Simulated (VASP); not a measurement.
# In3Se (P4/mmm) in VASP: further runs, part 2 of 2

VASP 6.6.1. The steps go on from the part before.

## (5) Single point, PBEsol+D3(BJ) (25.59 Å³/atom)

Contents of INCAR:

```
SYSTEM = In3Se
PREC     = Accurate       ! precision mode
ENCUT    = 520            ! plane-wave cutoff, eV
EDIFF    = 1E-6           ! SCF threshold, eV
ISMEAR   = 0              ! smearing method
SIGMA    = 0.15           ! smearing width, eV
LREAL    = .False.        ! projectors in reciprocal space
LASPH    = .True.         ! aspherical terms in the spheres
NELM     = 100            ! most SCF steps
ALGO     = Fast           ! electronic algorithm
ISIF     = 2              ! what is computed and relaxed
LWAVE    = .False.        ! write WAVECAR
LCHARG   = .True.         ! write CHGCAR
GGA      = PS             ! functional
IVDW     = 12             ! dispersion correction
LELF     = .True.         ! ELF
LVHAR    = .True.       
NBANDS   = 30             ! bands
```

Contents of KPOINTS:

```
regular mesh
0
Gamma
  10 10 10
  0 0 0
```

Contents of POSCAR:

```
In3Se
1.0
    4.8042531822      0.0000000000      0.0000000000
    0.0000000000      4.8042531822      0.0000000000
    0.0000000000      0.0000000000      4.4343256872
In Se
3 1
Direct
    0.0000000000      0.5000000000      0.5000000000
    0.5000000000      0.0000000000      0.5000000000
    0.5000000000      0.5000000000      0.0000000000
    0.0000000000      0.0000000000      0.0000000000
```

Potentials or basis: VASP PAW PBE potentials, release 64 (In_d, Se).

The run is started by

```bash
> cat potpaw_PBE.64/In_d/POTCAR potpaw_PBE.64/Se/POTCAR > POTCAR
> mpirun -np 1 vasp_std > vasp.out
```

OUTCAR:

```text
SYSTEM = In3Se
   PREC = Accurate
   ENCUT = 520
   EDIFF = 1E-6
   ISMEAR = 0
   LREAL = .False.
   LASPH = .True.
   NELM = 100
   ISIF = 2
   GGA = PS
   IVDW = 12
 IVDW          = 12

 ion  position               nearest neighbor table
   1  0.000  0.500  0.500-   3 3.27   4 3.27   3 3.27   4 3.27   4 3.27   4 3.27   3 3.27   3 3.27
                             2 3.40   2 3.40   2 3.40   2 3.40
   2  0.500  0.000  0.500-   3 3.27   4 3.27   3 3.27   4 3.27   3 3.27   3 3.27   4 3.27   4 3.27
                             1 3.40   1 3.40   1 3.40   1 3.40
   3  0.500  0.500  0.000-   1 3.27   2 3.27   1 3.27   2 3.27   2 3.27   2 3.27   1 3.27   1 3.27
                             4 3.40   4 3.40   4 3.40   4 3.40
   4  0.000  0.000  0.000-   1 3.27   2 3.27   1 3.27   2 3.27   1 3.27   1 3.27   2 3.27   2 3.27
                             3 3.40   3 3.40   3 3.40   3 3.40

  LATTYP: Found a simple tetragonal cell.
 ALAT       =     4.8042531822
 C/A-ratio  =     0.9230000000

  Lattice vectors:

 A1 = (   4.8042531822,   0.0000000000,   0.0000000000)
 A2 = (   0.0000000000,   4.8042531822,   0.0000000000)
 A3 = (   0.0000000000,   0.0000000000,   4.4343256872)

Analysis of symmetry for initial positions (statically):
=====================================================================
 Subroutine PRICEL returns:
 Original cell was already a primitive cell.

 Routine SETGRP: Setting up the symmetry group for a
 simple tetragonal supercell.

 Subroutine GETGRP returns: Found 16 space group operations
 (whereof 16 operations were pure point group operations)
 out of a pool of 16 trial point group operations.

The static configuration has the point symmetry D_4h.

Analysis of symmetry for dynamics (positions and initial velocities):
=====================================================================
 Subroutine PRICEL returns:
 Original cell was already a primitive cell.

 Routine SETGRP: Setting up the symmetry group for a
 simple tetragonal supercell.

 Subroutine GETGRP returns: Found 16 space group operations
 (whereof 16 operations were pure point group operations)
 out of a pool of 16 trial point group operations.
[... 128 lines left out ...]
  Thomas-Fermi vector in A             =   2.379104
   LORBIT       =      0    0 simple, 1 ext, 2 COOP (PROOUT), +10 PAW based schemes
   GGA     = PS    functional components
   LHFCALC =     F    Hartree Fock is set to
   AEXX    =    0.0000 exact exchange contribution
   IVDW    =    12    specifies the selected vdW correction
   LEPSILON=     F    determine dielectric tensor
   LRPA    =     F    only Hartree local field effects (RPA)
 non-spin polarized calculation
 RMM-DIIS sequential band-by-band and
 Gauss-broadening in eV      SIGMA  =   0.15
  energy-cutoff  :      520.00
  volume of cell :      102.35
 maximum number of plane-waves:      2784
 NGX is ok and might be reduce to    36

 number of electron      45.0000009 magnetization

 Free energy of the ion-electron system (eV)
  ---------------------------------------------------
  ext. energy  EPLUGINS =         0.00000000
  ---------------------------------------------------
  free energy    TOTEN  =       -13.24759678 eV

  energy without entropy =      -13.23240420  energy(sigma->0) =      -13.24000049

 E-fermi :   6.5860     XC(G=0): -10.2720

 val. band max:        6.5762970241   @ k =   0.4000   0.3000   0.2000
 cond. band min:       6.5934216239   @ k =   0.2000   0.1000   0.1000
 fundamental gap:      0.0171245998
 Fermi energy:         6.5860260558

 k-point     1 :       0.0000    0.0000    0.0000
  band No.  band energies     occupation
      1      -8.1645      2.00000
      2      -8.1572      2.00000
      3      -8.1572      2.00000
      4      -8.0895      2.00000
      5      -8.0275      2.00000
      6      -7.9490      2.00000
[... 781 lines left out ...]
     29      13.0952      0.00000
     30      13.6529      0.00000

 [... further k-points ...]

------------------------ aborting loop because EDIFF is reached ----------------------------------------

 Edisp (eV)   -1.39314

 E8    (eV) :    -0.9804

  FORCE on cell =-STRESS in cart. coord.  units (eV):
  Direction    XX          YY          ZZ          XY          YZ          ZX
  --------------------------------------------------------------------------------------
  -------------------------------------------------------------------------------------
  Total      -1.74211    -1.74211    -1.43316     0.00000     0.00000     0.00000
  in kB     -27.27131   -27.27131   -22.43505     0.00000     0.00000     0.00000
  external pressure =      -25.66 kB  Pullay stress =        0.00 kB

 VOLUME and BASIS-vectors are now :
 -----------------------------------------------------------------------------
  energy-cutoff  :      520.00
  volume of cell :      102.35
      direct lattice vectors                 reciprocal lattice vectors
     4.804253182  0.000000000  0.000000000     0.208148897  0.000000000  0.000000000
     0.000000000  4.804253182  0.000000000     0.000000000  0.208148897  0.000000000
     0.000000000  0.000000000  4.434325687     0.000000000  0.000000000  0.225513431

 POSITION                                       TOTAL-FORCE (eV/Angst)
 -----------------------------------------------------------------------------------
      0.00000      2.40213      2.21716         0.000000      0.000000      0.000000
      2.40213      0.00000      2.21716         0.000000      0.000000      0.000000
      2.40213      2.40213      0.00000         0.000000      0.000000      0.000000
      0.00000      0.00000      0.00000         0.000000      0.000000      0.000000
 -----------------------------------------------------------------------------------
    total drift:                                0.000000      0.000000      0.000000

  FREE ENERGIE OF THE ION-ELECTRON SYSTEM (eV)
  ---------------------------------------------------
  free  energy   TOTEN  =       -14.6407407018 eV

  energy  without entropy=      -14.6255481213  energy(sigma->0) =      -14.63314441
```

OSZICAR:

```text
N       E                     dE             d eps       ncg     rms          rms(c)
DAV:   1     0.406714272952E+03    0.40671E+03   -0.21328E+04  7560   0.192E+03
[... 10 lines left out ...]
RMM:  12    -0.132480421273E+02   -0.44696E-03   -0.82430E-04 10994   0.249E-01    0.843E-01
RMM:  13    -0.132479211186E+02    0.12101E-03   -0.79733E-05  9007   0.834E-02    0.722E-01
RMM:  14    -0.132478846592E+02    0.36459E-04   -0.40758E-05 12272   0.385E-02    0.682E-01
RMM:  15    -0.132476177744E+02    0.26688E-03   -0.45713E-04 12910   0.214E-01    0.151E-01
RMM:  16    -0.132475999021E+02    0.17872E-04   -0.13625E-04 11094   0.101E-01    0.834E-02
RMM:  17    -0.132475973902E+02    0.25120E-05   -0.49796E-06  6578   0.198E-02    0.673E-02
RMM:  18    -0.132475963163E+02    0.10739E-05   -0.47074E-06  6866   0.186E-02    0.158E-02
RMM:  19    -0.132475967785E+02   -0.46217E-06   -0.27809E-06  5837   0.157E-02
   1 F= -.14640741E+02 E0= -.14633144E+02  d E =-.151926E-01
```

stdout:

```text
POSCAR found type information on POSCAR InSe
 POSCAR found :  2 types and       4 ions
 scaLAPACK will be used
 -----------------------------------------------------------------------------
|                                                                             |
|                                                                             |
|     You enforced a specific xc type in the INCAR file but a different       |
|     I HOPE YOU KNOW WHAT YOU ARE DOING!                                     |
|                                                                             |
 -----------------------------------------------------------------------------

 LDA part: xc-table for (Slater+PW92), standard interpolation
 POSCAR, INCAR and KPOINTS ok, starting setup
 FFT: planning ... GRIDC
 FFT: planning ... GRID_SOFT
 FFT: planning ... GRID
 WAVECAR not read
 entering main loop
WARNING in EDDRMM: call to ZHEGV failed, returncode =   6  3     30
```

It took 7.8 min on 1 thread of Oxide Virtual Turin-like, shared host; peak memory 0.42 GiB.

What came out:

```
Free energy                : -14.6407 eV
Pressure                   : -2.6 GPa
Band gap on the k mesh     : zero (an odd number of electrons rules out a gap without spin polarisation)
Dispersion energy per atom : -0.348 eV
```

Levels at points of the mesh, in eV from the Fermi level:
```
           k point  band 18  band 19  band 20  band 21  band 22  band 23  band 24  band 25  band 26  band 27
(0.00, 0.00, 0.00)    -3.72    -3.72    -3.14    -2.52    -1.57     1.07     1.07     1.44     4.47     4.47
(0.50, 0.00, 0.00)    -5.00    -2.85    -2.37    -1.71    -0.57    -0.51     0.33     1.53     3.93     4.25
(0.50, 0.50, 0.00)    -6.38    -6.15    -1.89    -0.50    -0.14    -0.14     2.21     2.21     2.41     2.42
(0.00, 0.00, 0.50)    -5.10    -2.61    -2.61    -1.66    -1.20    -0.19    -0.19     0.99     3.64     3.64
(0.50, 0.00, 0.50)    -6.08    -5.82    -2.13    -1.15    -0.86    -0.67     1.24     1.61     1.64     1.84
(0.50, 0.50, 0.50)    -4.50    -4.50    -4.35    -4.34    -4.34    -3.45     2.94     2.94     3.93     7.85
```

Caveat: the PAW data sets were made with another functional, which shifts forces and pressure a little; spin-orbit coupling is left out, which moves the levels of the heavy elements.

## (6) Summary

| cell | gap on the mesh (eV) | pressure (GPa) |
| --- | --- | --- |
| a = 4.585, b = 4.585, c = 4.869 Å, 4 atoms | none | -2.6 |
| a = 4.772, b = 4.772, c = 4.494 Å, 4 atoms | none | -2.6 |
| a = 4.554, b = 4.554, c = 4.935 Å, 4 atoms | none | -2.5 |
| a = 4.804, b = 4.804, c = 4.434 Å, 4 atoms | none | -2.6 |

Alike in all rows: task single point; level PBEsol+D3(BJ); potentials or basis VASP PAW PBE potentials, release 64 (In_d, Se); no spin polarisation; k mesh 10 × 10 × 10; cutoff (eV) 520; smearing gaussian 0.15 eV.

Caveats: the PAW data sets were made with another functional, which shifts forces and pressure a little; spin-orbit coupling is left out, which moves the levels of the heavy elements.

Total energies depend on the potentials used, so only differences within one code and one set of settings carry meaning.

The gap in the log of VASP goes by the Fermi energy; the results here count the filled bands.